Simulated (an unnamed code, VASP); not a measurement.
# BAs: VASP beside the unnamed code

```xyz
2
Lattice="0.0000 2.4029 2.3919 2.3919 0.0000 2.3919 2.3919 2.4029 0.0000" Properties=species:S:1:pos:R:3 pbc="T T T"
B     0.0000    0.0000    0.0000
As    1.1959    1.2014    1.1959
```

Change from the starting cell: uniaxial_y strain +0.5%.

Alike in both runs: task single point; functional r2SCAN; k mesh 10 × 10 × 10; no spin polarisation.

```csv
,VASP,unnamed code
version,VASP 6.6.1,unnamed code
potentials or method,"VASP PAW PBE potentials, release 64 (B, As)","plane waves, PAW"
plane-wave cutoff (eV),520,500
occupations,"gaussian, width 0.01 eV",fixed
valence electrons in the cell,8,18
```

The unnamed code gave:

| Quantity | Value |
| --- | --- |
| gap on the k mesh at the Fermi level (eV) | 1.34 |
| pressure (GPa) | -0.6 |
| traceless stress, the component that is largest in VASP (GPa) | -0.68 |

Problem. What did VASP give for the same quantities?

Solution. gap on the k mesh at the Fermi level (eV): 1.34; pressure (GPa): -0.4; traceless stress, the component that is largest in VASP (GPa): -0.68.

VASP's potentials were made for PBE, not for r2SCAN. VASP's potentials hold 8 valence electrons a cell and the unnamed code's 18, so a difference there can come from the potentials and not from the codes.

Cost of the runs:

- unnamed code: 3.9 s of wall time on 4 threads of an Intel Xeon Platinum 8259CL (Skylake/Cascade Lake), started by `dft run input.yaml --threads 4 --pin off --max-ram 4608MiB --backend cpu --events-out ev --progress --plain --runs-dir out`.

Each run was timed once on a host shared with other jobs, which can slow it. A run may also have computed things that aren't shown. The unnamed code was a development build.
